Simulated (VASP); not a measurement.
# NbH2 in VASP: notebook

NbH2 is run at these levels: PBEsol; tasks: single point.

Program: VASP 6.6.1. These are calculated values, not measurements. Logs are shortened: lines on timing, memory, paths and dates and some standing lists are left out, and cuts for length are marked.

### 1 The cell of the first run

Symmetry: Fm-3m, No. 225, cubic system. Conventional cell: a = 4.635 Å, b = 4.635 Å, c = 4.635 Å, α = 90.00°, β = 90.00°, γ = 90.00°. Nb (site symmetry m-3m) has 8 H at 2.01 Å within 2.7 Å. H (site symmetry -43m) has 4 Nb at 2.01 Å and 6 H at 2.32 Å within 2.7 Å.

### 2 Single point, PBEsol (8.30 Å³/atom)

Contents of INCAR:

```
PREC = Accurate
ENCUT = 520
EDIFF = 1E-6
ISMEAR = 0
SIGMA = 0.15
LREAL = F
LASPH = T
NELM = 60
ALGO = Fast
ISIF = 2
LWAVE = F
LCHARG = T
GGA = PS
LELF = T
LVHAR = T
NBANDS = 14
```

Contents of KPOINTS:

```
regular mesh
0
Gamma
  16 16 16
```

Contents of POSCAR:

```
NbH2
1.0
    0.0000000000      2.3174166151      2.3174166151
    2.3174166151      0.0000000000      2.3174166151
    2.3174166151      2.3174166151      0.0000000000
Nb H
1 2
Direct
    0.0000000000      0.0000000000      0.0000000000
    0.2500000000      0.2500000000      0.2500000000
    0.7500000000      0.7500000000      0.7500000000
```

Potentials or basis: VASP PAW PBE potentials, release 64 (Nb_sv, H).

Run with:

```
$ cat potpaw_PBE.64/Nb_sv/POTCAR potpaw_PBE.64/H/POTCAR > POTCAR
$ mpirun -np 1 vasp_std > vasp.out
```

OUTCAR:

```text
PREC = Accurate
   ENCUT = 520
   EDIFF = 1E-6
   ISMEAR = 0
   LREAL = F
   LASPH = T
   NELM = 60
   ISIF = 2
   GGA = PS

 ion  position               nearest neighbor table
   1  0.000  0.000  0.000-
   2  0.250  0.250  0.250-
   3  0.750  0.750  0.750-

  LATTYP: Found a face centered cubic cell.
 ALAT       =     4.6348332302

  Lattice vectors:

 A1 = (   0.0000000000,   2.3174166151,   2.3174166151)
 A2 = (   2.3174166151,   0.0000000000,   2.3174166151)
 A3 = (   2.3174166151,   2.3174166151,   0.0000000000)

Analysis of symmetry for initial positions (statically):
=====================================================================
 Subroutine PRICEL returns:
 Original cell was already a primitive cell.

 Routine SETGRP: Setting up the symmetry group for a
 face centered cubic supercell.

 Subroutine GETGRP returns: Found 48 space group operations
 (whereof 48 operations were pure point group operations)
 out of a pool of 48 trial point group operations.

The static configuration has the point symmetry O_h .

Analysis of symmetry for dynamics (positions and initial velocities):
=====================================================================
 Subroutine PRICEL returns:
 Original cell was already a primitive cell.

 Routine SETGRP: Setting up the symmetry group for a
 face centered cubic supercell.

 Subroutine GETGRP returns: Found 48 space group operations
 (whereof 48 operations were pure point group operations)
 out of a pool of 48 trial point group operations.

The dynamic configuration has the point symmetry O_h .

 Subroutine INISYM returns: Found 48 space group operations
 (whereof 48 operations are pure point group operations),
 and found     1 'primitive' translations

----------------------------------------------------------------------------------------

                                     Primitive cell

  volume of cell :      24.8910

  direct lattice vectors                    reciprocal lattice vectors
     0.000000000  2.317416615  2.317416615    -0.215757493  0.215757493  0.215757493
     2.317416615  0.000000000  2.317416615     0.215757493 -0.215757493  0.215757493
     2.317416615  2.317416615  0.000000000     0.215757493  0.215757493 -0.215757493

  length of vectors
     3.277322007  3.277322007  3.277322007     0.373702941  0.373702941  0.373702941

  position of ions in fractional coordinates (direct lattice)
     0.000000000  0.000000000  0.000000000
     0.250000000  0.250000000  0.250000000
     0.750000000  0.750000000  0.750000000

  ion indices of the primitive-cell ions
   primitive index   ion index
                 1           1
                 2           2
                 3           3

----------------------------------------------------------------------------------------

 KPOINTS: regular mesh

Automatic generation of k-mesh.
 Grid dimensions read from file:
 generate k-points for:   16   16   16

 Generating k-lattice:

  Cartesian coordinates                     Fractional coordinates (reciprocal lattice)
    -0.013484843  0.013484843  0.013484843     0.062500000  0.000000000  0.000000000
     0.013484843 -0.013484843  0.013484843     0.000000000  0.062500000  0.000000000
     0.013484843  0.013484843 -0.013484843     0.000000000  0.000000000  0.062500000

  Length of vectors
     0.023356434  0.023356434  0.023356434

  Shift w.r.t. Gamma in fractional coordinates (k-lattice)
     0.000000000  0.000000000  0.000000000

 Subroutine IBZKPT returns following result:
 ===========================================

 Found    145 irreducible k-points:

 Following reciprocal coordinates:
            Coordinates               Weight
  0.000000  0.000000  0.000000      1.000000
  0.062500  0.000000  0.000000      8.000000
  0.125000  0.000000  0.000000      8.000000
  0.187500  0.000000  0.000000      8.000000
  0.250000  0.000000  0.000000      8.000000
  0.312500  0.000000  0.000000      8.000000
[... 16 lines left out ...]
 -0.125000  0.062500  0.000000     24.000000
 -0.062500  0.062500  0.000000     12.000000
 [... further k-points ...]
   k-points           NKPTS =    145   k-points in BZ     NKDIM =    145   number of bands    NBANDS=     14
   number of dos      NEDOS =    301   number of ions     NIONS =      3
   total plane-waves  NPLWV =  13824
   dimension x,y,z NGX =    24 NGY =   24 NGZ =   24
   dimension x,y,z NGXF=    48 NGYF=   48 NGZF=   48
   ions per type =               1   2
   NGX,Y,Z   is equivalent  to a cutoff of  12.17, 12.17, 12.17 a.u.
   NGXF,Y,Z  is equivalent  to a cutoff of  24.35, 24.35, 24.35 a.u.
 SYSTEM =  unknown system
   PREC   = accura    normal or accurate (medium, high low for compatibility)
   ISTART =      0    job   : 0-new  1-cont  2-samecut
   ICHARG =      2    charge: 1-file 2-atom 10-const
   ISPIN  =      1    spin polarized calculation?
   LNONCOLLINEAR =      F non collinear calculations
   LSORBIT =      F    spin-orbit coupling
   LASPH  =      T    aspherical Exc in radial PAW
   ENCUT  =  520.0 eV  38.22 Ry    6.18 a.u.   6.09  6.09  6.09*2*pi/ulx,y,z
   NELM   =     60;   NELMIN=  2; NELMDL= -5     # of ELM steps
   EDIFF  = 0.1E-05   stopping-criterion for ELM
   LREAL  =      F    real-space projection
   EDIFFG = 0.1E-04   stopping-criterion for IOM
   NSW    =      0    number of steps for IOM
   IBRION =     -1    ionic relax: 0-MD 1-quasi-New 2-CG
   NFREE  =      0    steps in history (QN), initial steepest desc. (CG)
   ISIF   =      2    stress and relaxation
   ISYM   =      2    0-nonsym 1-usesym 2-fastsym
   POTIM  = 0.5000    time-step for ionic-motion
   TEBEG  =    0.0;   TEEND  =   0.0 temperature during run
   PSTRESS=    0.0 pullay stress
   NELECT =      15.0000    total number of electrons
   NUPDOWN=      -1.0000    fix difference up-down
   EMIN   =  10.00;   EMAX   =-10.00  energy-range for DOS
   EFERMI =   0.00;   METHOD = LEGACY
   ISMEAR =     0;   SIGMA  =   0.15  broadening in eV -4-tet -1-fermi 0-gaus
   EFERMI_NEDOS =   21; number of points for ismear=-14 and -15
   IALGO  =     68    algorithm
   IMIX   =      4    mixing-type and parameters
     AMIX     =   0.40;   BMIX     =  1.00
     AMIX_MAG =   1.60;   BMIX_MAG =  1.00
  volume/ion in A,a.u.               =       8.30        55.99
  Fermi-wavevector in a.u.,A,eV,Ry     =   1.382795  2.613104 26.016000  1.912122
  Thomas-Fermi vector in A             =   2.507453
   LORBIT       =      0    0 simple, 1 ext, 2 COOP (PROOUT), +10 PAW based schemes
   GGA     = PS    functional components
   LHFCALC =     F    Hartree Fock is set to
   AEXX    =    0.0000 exact exchange contribution
   IVDW    =     0    specifies the selected vdW correction
   LEPSILON=     F    determine dielectric tensor
   LRPA    =     F    only Hartree local field effects (RPA)
 non-spin polarized calculation
 RMM-DIIS sequential band-by-band and
 Gauss-broadening in eV      SIGMA  =   0.15
  energy-cutoff  :      520.00
  volume of cell :       24.89
 maximum number of plane-waves:       692
   NGX = 13   NGY = 13   NGZ = 13

 number of electron      15.0000003 magnetization

 Free energy of the ion-electron system (eV)
  ---------------------------------------------------
  ext. energy  EPLUGINS =         0.00000000
  ---------------------------------------------------
  free energy    TOTEN  =       -18.42830728 eV

  energy without entropy =      -18.41667131  energy(sigma->0) =      -18.42248929

 E-fermi :   9.2749     XC(G=0): -11.9357

 val. band max:        9.2737320305   @ k =  -0.2500   0.2500   0.0625
 cond. band min:       9.2881738177   @ k =   0.5000   0.2500   0.0625
 fundamental gap:      0.0144417872
 Fermi energy:         9.2749263706

 k-point     1 :       0.0000    0.0000    0.0000
  band No.  band energies     occupation
      1     -46.1041      2.00000
      2     -21.9321      2.00000
      3     -21.9321      2.00000
      4     -21.9321      2.00000
      5      -1.1491      2.00000
      6       7.9799      2.00000
      7       7.9799      2.00000
      8       7.9799      2.00000
      9       8.2704      2.00000
     10      10.4491      0.00000
     11      10.4491      0.00000
     12      21.2837      0.00000
     13      22.3807      0.00000
     14      22.3807      0.00000

 k-point     2 :       0.0625    0.0000    0.0000
  band No.  band energies     occupation
      1     -46.1015      2.00000
      2     -21.9553      2.00000
      3     -21.9349      2.00000
      4     -21.9349      2.00000
      5      -1.0473      2.00000
      6       6.9326      2.00000
      7       8.0319      2.00000
      8       8.0319      2.00000
      9       9.4403      0.11891
     10      10.4063      0.00000
     11      10.4063      0.00000
     12      20.3176      0.00000
     13      22.5792      0.00000
     14      22.5869      0.00000

 k-point     3 :       0.1250    0.0000    0.0000
  band No.  band energies     occupation
      1     -46.0940      2.00000
      2     -22.0209      2.00000
      3     -21.9431      2.00000
      4     -21.9431      2.00000
      5      -0.7538      2.00000
      6       5.9102      2.00000
      7       8.1681      2.00000
      8       8.1681      2.00000
      9      10.3132      0.00000
     10      10.3132      0.00000
     11      10.8164      0.00000
     12      19.1332      0.00000
     13      23.1483      0.00000
     14      23.1486      0.00000

 k-point     4 :       0.1875    0.0000    0.0000
  band No.  band energies     occupation
      1     -46.0829      2.00000
      2     -22.1176      2.00000
      3     -21.9552      2.00000
      4     -21.9552      2.00000
      5      -0.3080      2.00000
      6       5.0734      2.00000
      7       8.3215      2.00000
      8       8.3215      2.00000
      9      10.2703      0.00000
     10      10.2703      0.00000
     11      12.1776      0.00000
     12      18.1570      0.00000
     13      23.0319      0.00000
     14      24.0133      0.00000

 k-point     5 :       0.2500    0.0000    0.0000
  band No.  band energies     occupation
      1     -46.0697      2.00000
      2     -22.2297      2.00000
      3     -21.9695      2.00000
      4     -21.9695      2.00000
      5       0.2160      2.00000
      6       4.4651      2.00000
      7       8.3924      2.00000
      8       8.3924      2.00000
      9      10.4042      0.00000
     10      10.4042      0.00000
     11      13.3410      0.00000
[... 276 lines left out ...]
 k-point    22 :      -0.1875    0.0625    0.0000
  band No.  band energies     occupation
      1     -46.0767      2.00000
      2     -22.1591      2.00000
      3     -21.9804      2.00000
      4     -21.9544      2.00000
      5      -0.0534      2.00000
      6       4.7225      2.00000
      7       8.3533      2.00000
      8       8.4415      2.00000
      9       9.9725      0.00000
     10      10.5636      0.00000
     11      12.8129      0.00000
     12      17.9418      0.00000
     13      22.1455      0.00000
     14      23.5399      0.00000

 k-point    23 :      -0.1250    0.0625    0.0000
  band No.  band energies     occupation
      1     -46.0886      2.00000
      2     -22.0601      2.00000
      3     -21.9635      2.00000
      4     -21.9430      2.00000
      5      -0.5334      2.00000
      6       5.4296      2.00000
      7       8.2656      2.00000
      8       8.2742      2.00000
      9      10.0531      0.00000
     10      10.4610      0.00000
     11      11.5468      0.00000
     12      18.7217      0.00000
     13      22.8236      0.00000
     14      23.8636      0.00000

 k-point    24 :      -0.0625    0.0625    0.0000
  band No.  band energies     occupation
      1     -46.0972      2.00000
      2     -21.9882      2.00000
      3     -21.9475      2.00000
      4     -21.9361      2.00000
      5      -0.8808      2.00000
      6       6.2552      2.00000
      7       8.1097      2.00000
      8       8.1294      2.00000
      9      10.2388      0.00000
     10      10.3079      0.00000
     11      10.4472      0.00000
     12      19.6144      0.00000
     13      22.5454      0.00000
     14      23.0609      0.00000

 [... further k-points ...]
[... 5 lines left out ...]
  --------------------------------------------------------------------------------------
  -------------------------------------------------------------------------------------
  Total       -2.0101984     -2.0101984     -2.0101984      0.0000000      0.0000000      0.0000000
  in kB     -129.3919182   -129.3919182   -129.3919182      0.0000000      0.0000000      0.0000000
  external PRESSURE =    -129.3919182 kB  Pullay stress =       0.0000000 kB

 VOLUME and BASIS-vectors are now :
 -----------------------------------------------------------------------------
  energy-cutoff  :      520.00
  volume of cell :       24.89
      direct lattice vectors                 reciprocal lattice vectors
     0.000000000  2.317416615  2.317416615    -0.215757493  0.215757493  0.215757493
     2.317416615  0.000000000  2.317416615     0.215757493 -0.215757493  0.215757493
     2.317416615  2.317416615  0.000000000     0.215757493  0.215757493 -0.215757493

 POSITION                                       TOTAL-FORCE (eV/Angst)
 -----------------------------------------------------------------------------------
      0.00000      0.00000      0.00000        -0.000000     -0.000000      0.000000
      1.15871      1.15871      1.15871         0.000000      0.000000      0.000000
      3.47612      3.47612      3.47612        -0.000000     -0.000000     -0.000000
 -----------------------------------------------------------------------------------
    total drift:                               -0.000000      0.000000      0.000000

  FREE ENERGIE OF THE ION-ELECTRON SYSTEM (eV)
  ---------------------------------------------------
  free  energy   TOTEN  =       -18.4283072752 eV

  energy  without entropy=      -18.4166713084  energy(sigma->0) =      -18.42248929
```

It took 80 s on 1 thread of Oxide Virtual Turin-like, shared host; peak memory 0.14 GiB.

What came out:

```yaml
Free_energy: -18.4283 eV
Pressure: -12.9 GPa
Band_gap_on_the_k_mesh: zero (an odd number of electrons rules out a gap without spin polarisation)
```

Caveat: the cell stands under tension; the PAW data sets were made with another functional, which shifts forces and pressure a little; an odd number of electrons without spin polarisation forces a metal; a magnetic or distorted state may lie lower.

(Continued in part 2 of 2.)

The gap in the log of VASP goes by the Fermi energy; the results here count the filled bands.